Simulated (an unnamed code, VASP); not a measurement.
# One calculation of AlB3Sb4, two programs

```
CELL_PARAMETERS angstrom
-2.75426 2.75426 5.47009
2.75426 -2.75426 5.47009
2.75426 2.75426 -5.47009
ATOMIC_POSITIONS crystal
B 0.75000 0.25000 0.50000
B 0.50000 0.50000 0.00000
B 0.25000 0.75000 0.50000
Sb 0.14024 0.59422 0.00000
Sb 0.85976 0.85976 0.45399
Sb 0.59422 0.14024 0.00000
Sb 0.40578 0.40578 0.54601
Al 0.00000 0.00000 0.00000
```

Alike in both runs: task single point; functional r2SCAN; k mesh 6 × 6 × 6; no spin polarisation.

|  | VASP | unnamed code |
| --- | --- | --- |
| version | VASP 6.6.1 | unnamed code |
| potentials or method | VASP PAW PBE potentials, release 64 (B, Sb, Al) | plane waves, PAW |
| plane-wave cutoff (eV) | 520 | 500 |
| occupations | gaussian, width 0.01 eV | fixed |
| valence electrons in the cell | 32 | 72 |

```tsv
	VASP	unnamed code	unnamed code less VASP
gap on the k mesh at the Fermi level (eV)	0.44	0.44	+0.005
pressure (GPa)	0.4	0.0	-0.35
rms of the force components (eV/Å)	0.005	0.000	-0.0042
```

VASP's potentials were made for PBE, not for r2SCAN. VASP's potentials hold 32 valence electrons a cell and the unnamed code's 72, so a difference there can come from the potentials and not from the codes.

Neither program's run includes spin-orbit coupling.

Cost of the runs:

- unnamed code: 27 s of wall time on 2 threads of an Arm Neoverse V1, started by `dft run input.yaml --threads 2 --pin off --max-ram 3686MiB --backend cpu --events-out ev --progress --plain --runs-dir out`.

Each run was timed once on a host shared with other jobs, which can slow it. A run may also have computed things that aren't shown. The unnamed code was a development build.
